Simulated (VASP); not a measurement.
# GaSb5P (P4/mmm) in VASP: a series of runs, part 2 of 2

VASP 6.6.1. The steps go on from the part before.

## 3. Single point, PBE

This run uses another cell than the first one, of 26.24 Å³/atom.

The input, INCAR:

```
ALGO = Normal
EDIFF = 1E-6
ENCUT = 500
GGA = PE
GGA_COMPAT = F
ISIF = 2
ISMEAR = 0
LASPH = T
LCHARG = T
LELF = T
LREAL = F
LVHAR = T
LWAVE = F
NBANDS = 30
NELM = 120
PREC = Accurate
SIGMA = 0.2
```

The input, KPOINTS:

```
k-points
0
Gamma
  4 4 2
```

The input, POSCAR:

```
GaSb5P
1.0
    4.7893907042      0.0000000000      0.0000000000
    0.0000000000      4.7893907042      0.0000000000
    0.0000000000      0.0000000000      8.0064955608
Ga Sb P
1 5 1
Direct
    0.0000000000      0.0000000000      0.0000000000
    0.0000000000      0.5000000000      0.7146163333
    0.5000000000      0.0000000000      0.7146163333
    0.0000000000      0.5000000000      0.2853836667
    0.5000000000      0.0000000000      0.2853836667
    0.5000000000      0.5000000000      0.0000000000
    0.0000000000      0.0000000000      0.5000000000
```

Potentials or basis: VASP PAW PBE potentials, release 64 (Ga_d, Sb, P).

Started as:

```sh
$ cat potpaw_PBE.64/Ga_d/POTCAR potpaw_PBE.64/Sb/POTCAR potpaw_PBE.64/P/POTCAR > POTCAR
$ mpirun -np 1 vasp_std > vasp.out
```

OUTCAR:

```text
EDIFF = 1E-6
   ENCUT = 500
   GGA = PE
   ISIF = 2
   ISMEAR = 0
   LASPH = T
   LREAL = F
   NELM = 120
   PREC = Accurate

 ion  position               nearest neighbor table
   1  0.000  0.000  0.000-   2 3.31   3 3.31   4 3.31   5 3.31   2 3.31   4 3.31   3 3.31   5 3.31

   2  0.000  0.500  0.715-   7 2.95   7 2.95   1 3.31   1 3.31   6 3.31   6 3.31   3 3.39   3 3.39
                             3 3.39   3 3.39   4 3.44
   3  0.500  0.000  0.715-   7 2.95   7 2.95   1 3.31   6 3.31   1 3.31   6 3.31   2 3.39   2 3.39
                             2 3.39   2 3.39   5 3.44
   4  0.000  0.500  0.285-   7 2.95   7 2.95   1 3.31   1 3.31   6 3.31   6 3.31   5 3.39   5 3.39
                             5 3.39   5 3.39   2 3.44
   5  0.500  0.000  0.285-   7 2.95   7 2.95   1 3.31   6 3.31   1 3.31   6 3.31   4 3.39   4 3.39
                             4 3.39   4 3.39   3 3.44
   6  0.500  0.500  0.000-   2 3.31   3 3.31   4 3.31   5 3.31   3 3.31   5 3.31   2 3.31   4 3.31

   7  0.000  0.000  0.500-   2 2.95   3 2.95   4 2.95   5 2.95   2 2.95   4 2.95   3 2.95   5 2.95

  LATTYP: Found a simple tetragonal cell.
 ALAT       =     4.7893907042
 C/A-ratio  =     1.6717148496

  Lattice vectors:

 A1 = (   4.7893907042,   0.0000000000,   0.0000000000)
 A2 = (   0.0000000000,   4.7893907042,   0.0000000000)
 A3 = (   0.0000000000,   0.0000000000,   8.0064955608)

Analysis of symmetry for initial positions (statically):
=====================================================================
 Subroutine PRICEL returns:
 Original cell was already a primitive cell.

 Routine SETGRP: Setting up the symmetry group for a
 simple tetragonal supercell.

 Subroutine GETGRP returns: Found 16 space group operations
 (whereof 16 operations were pure point group operations)
 out of a pool of 16 trial point group operations.

The static configuration has the point symmetry D_4h.

Analysis of symmetry for dynamics (positions and initial velocities):
=====================================================================
 Subroutine PRICEL returns:
 Original cell was already a primitive cell.

 Routine SETGRP: Setting up the symmetry group for a
 simple tetragonal supercell.

 Subroutine GETGRP returns: Found 16 space group operations
 (whereof 16 operations were pure point group operations)
 out of a pool of 16 trial point group operations.

The dynamic configuration has the point symmetry D_4h.

 Subroutine INISYM returns: Found 16 space group operations
 (whereof 16 operations are pure point group operations),
 and found     1 'primitive' translations

----------------------------------------------------------------------------------------

                                     Primitive cell

  volume of cell :     183.6551

  direct lattice vectors                    reciprocal lattice vectors
     4.789390704  0.000000000  0.000000000     0.208794826  0.000000000  0.000000000
     0.000000000  4.789390704  0.000000000     0.000000000  0.208794826  0.000000000
     0.000000000  0.000000000  8.006495561     0.000000000  0.000000000  0.124898589

  length of vectors
     4.789390704  4.789390704  8.006495561     0.208794826  0.208794826  0.124898589

  position of ions in fractional coordinates (direct lattice)
     0.000000000  0.000000000  0.000000000
     0.000000000  0.500000000  0.714616333
     0.500000000  0.000000000  0.714616333
[... 52 lines left out ...]
  0.250000  0.250000  0.500000      4.000000
  0.500000  0.250000  0.500000      4.000000
  0.500000  0.500000  0.500000      1.000000
   k-points           NKPTS =     12   k-points in BZ     NKDIM =     12   number of bands    NBANDS=     30
   number of dos      NEDOS =    301   number of ions     NIONS =      7
   total plane-waves  NPLWV =  77760
   dimension x,y,z NGX =    36 NGY =   36 NGZ =   60
   dimension x,y,z NGXF=    72 NGYF=   72 NGZF=  120
   ions per type =               1   5   1
   NGX,Y,Z   is equivalent  to a cutoff of  12.50, 12.50, 12.46 a.u.
   NGXF,Y,Z  is equivalent  to a cutoff of  24.99, 24.99, 24.92 a.u.
 SYSTEM =  unknown system
   PREC   = accura    normal or accurate (medium, high low for compatibility)
   ISTART =      0    job   : 0-new  1-cont  2-samecut
   ICHARG =      2    charge: 1-file 2-atom 10-const
   ISPIN  =      1    spin polarized calculation?
   LNONCOLLINEAR =      F non collinear calculations
   LSORBIT =      F    spin-orbit coupling
   LASPH  =      T    aspherical Exc in radial PAW
   ENCUT  =  500.0 eV  36.75 Ry    6.06 a.u.   8.73  8.73 14.60*2*pi/ulx,y,z
   NELM   =    120;   NELMIN=  2; NELMDL= -5     # of ELM steps
   EDIFF  = 0.1E-05   stopping-criterion for ELM
   LREAL  =      F    real-space projection
   EDIFFG = 0.1E-04   stopping-criterion for IOM
   NSW    =      0    number of steps for IOM
   IBRION =     -1    ionic relax: 0-MD 1-quasi-New 2-CG
   NFREE  =      0    steps in history (QN), initial steepest desc. (CG)
   ISIF   =      2    stress and relaxation
   ISYM   =      2    0-nonsym 1-usesym 2-fastsym
   POTIM  = 0.5000    time-step for ionic-motion
   TEBEG  =    0.0;   TEEND  =   0.0 temperature during run
   PSTRESS=    0.0 pullay stress
   NELECT =      43.0000    total number of electrons
   NUPDOWN=      -1.0000    fix difference up-down
   EMIN   =  10.00;   EMAX   =-10.00  energy-range for DOS
   EFERMI =   0.00;   METHOD = LEGACY
   ISMEAR =     0;   SIGMA  =   0.20  broadening in eV -4-tet -1-fermi 0-gaus
   EFERMI_NEDOS =   21; number of points for ismear=-14 and -15
   IALGO  =     38    algorithm
   IMIX   =      4    mixing-type and parameters
     AMIX     =   0.40;   BMIX     =  1.00
     AMIX_MAG =   1.60;   BMIX_MAG =  1.00
  volume/ion in A,a.u.               =      26.24       177.05
  Fermi-wavevector in a.u.,A,eV,Ry     =   1.009013  1.906758 13.852183  1.018107
  Thomas-Fermi vector in A             =   2.141915
   LORBIT       =      0    0 simple, 1 ext, 2 COOP (PROOUT), +10 PAW based schemes
   GGA     = PE    functional components
   LHFCALC =     F    Hartree Fock is set to
   AEXX    =    0.0000 exact exchange contribution
   IVDW    =     0    specifies the selected vdW correction
   LEPSILON=     F    determine dielectric tensor
   LRPA    =     F    only Hartree local field effects (RPA)
 non-spin polarized calculation
 Gauss-broadening in eV      SIGMA  =   0.20
  energy-cutoff  :      500.00
  volume of cell :      183.66
 maximum number of plane-waves:      4718
 NGX is ok and might be reduce to    36
   NGX = 17   NGY = 17   NGZ = 29

 number of electron      42.9999994 magnetization

 Free energy of the ion-electron system (eV)
  ---------------------------------------------------
  ext. energy  EPLUGINS =         0.00000000
  ---------------------------------------------------
  free energy    TOTEN  =       -26.78988794 eV

  energy without entropy =      -26.69210363  energy(sigma->0) =      -26.74099578

 E-fermi :   7.2372     XC(G=0):  -9.9593

 val. band max:        7.2245184080   @ k =   0.2500   0.0000   0.5000
 cond. band min:       7.2672897457   @ k =   0.2500   0.2500   0.5000
 fundamental gap:      0.0427713377
 Fermi energy:         7.2371590632

 k-point     1 :       0.0000    0.0000    0.0000
  band No.  band energies     occupation
      1      -7.6740      2.00000
      2      -7.6688      2.00000
      3      -7.6519      2.00000
      4      -7.6519      2.00000
      5      -7.6434      2.00000
      6      -5.6420      2.00000
[... 385 lines left out ...]
     29      10.9334      0.00000
     30      11.0075      0.00000

------------------------ aborting loop because EDIFF is reached ----------------------------------------

  FORCE on cell =-STRESS in cart. coord.  units (eV):
  Direction    XX          YY          ZZ          XY          YZ          ZX
  --------------------------------------------------------------------------------------
  -------------------------------------------------------------------------------------
  Total       -0.9573907     -0.9573907      0.5223383      0.0000000      0.0000000     -0.0000000
  in kB       -8.3521213     -8.3521213      4.5567947      0.0000000      0.0000000     -0.0000000
  external PRESSURE =      -4.0491493 kB  Pullay stress =       0.0000000 kB

 VOLUME and BASIS-vectors are now :
 -----------------------------------------------------------------------------
  energy-cutoff  :      500.00
  volume of cell :      183.66
      direct lattice vectors                 reciprocal lattice vectors
     4.789390704  0.000000000  0.000000000     0.208794826  0.000000000  0.000000000
     0.000000000  4.789390704  0.000000000     0.000000000  0.208794826  0.000000000
     0.000000000  0.000000000  8.006495561     0.000000000  0.000000000  0.124898589

 POSITION                                       TOTAL-FORCE (eV/Angst)
 -----------------------------------------------------------------------------------
      0.00000      0.00000      0.00000        -0.000000      0.000000      0.000000
      0.00000      2.39470      5.72157         0.000000      0.000000     -0.052839
      2.39470      0.00000      5.72157         0.000000      0.000000     -0.052839
      0.00000      2.39470      2.28492        -0.000000      0.000000      0.052839
      2.39470      0.00000      2.28492         0.000000     -0.000000      0.052839
      2.39470      2.39470      0.00000        -0.000000      0.000000      0.000000
      0.00000      0.00000      4.00325        -0.000000      0.000000      0.000000
 -----------------------------------------------------------------------------------
    total drift:                               -0.000000     -0.000000     -0.000000

  FREE ENERGIE OF THE ION-ELECTRON SYSTEM (eV)
  ---------------------------------------------------
  free  energy   TOTEN  =       -26.7898879364 eV

  energy  without entropy=      -26.6921036311  energy(sigma->0) =      -26.74099578
```

It took 88 s on 1 thread of Intel Xeon 8481C, shared host; peak memory 0.29 GiB.

What came out:

* Free energy: -26.7899 eV
* Pressure: -0.4 GPa
* Largest force: 0.053 eV/Å
* Band gap on the k mesh: zero (an odd number of electrons rules out a gap without spin polarisation)

Forces in eV/Å, atoms in the order of the input:
```
Ga   0.000  0.000  0.000
Sb   0.000  0.000 -0.053
Sb   0.000  0.000 -0.053
Sb   0.000  0.000  0.053
Sb   0.000  0.000  0.053
Sb   0.000  0.000  0.000
P    0.000  0.000  0.000
```

Levels at points of the mesh, in eV from the Fermi level:
```tsv
k point	band 17	band 18	band 19	band 20	band 21	band 22	band 23	band 24	band 25	band 26
(0.00, 0.00, 0.00)	-2.73	-2.34	-2.34	-1.75	-0.52	-0.11	0.94	1.14	1.14	2.23
(0.50, 0.00, 0.00)	-2.28	-1.52	-1.21	-0.83	-0.83	-0.81	-0.05	-0.03	0.08	0.64
(0.50, 0.50, 0.00)	-3.58	-0.24	-0.14	-0.14	0.43	0.48	0.48	1.64	2.60	3.25
(0.00, 0.00, 0.50)	-3.06	-1.27	-0.86	-0.22	-0.22	-0.20	-0.20	-0.13	0.56	1.70
(0.50, 0.00, 0.50)	-2.58	-1.91	-1.78	-1.50	-1.43	0.09	0.64	0.87	1.58	1.70
(0.50, 0.50, 0.50)	-3.33	-3.33	-3.02	-2.58	0.03	2.38	2.38	2.68	3.18	3.46
```

Caveat: the k points lie up to 0.39 Å⁻¹ apart, too coarse for converged energies and pressures of a metal; spin-orbit coupling is left out, which moves the levels of the heavy elements; an odd number of electrons without spin polarisation forces a metal; a magnetic or distorted state may lie lower.

The gap in the log of VASP goes by the Fermi energy; the results here count the filled bands.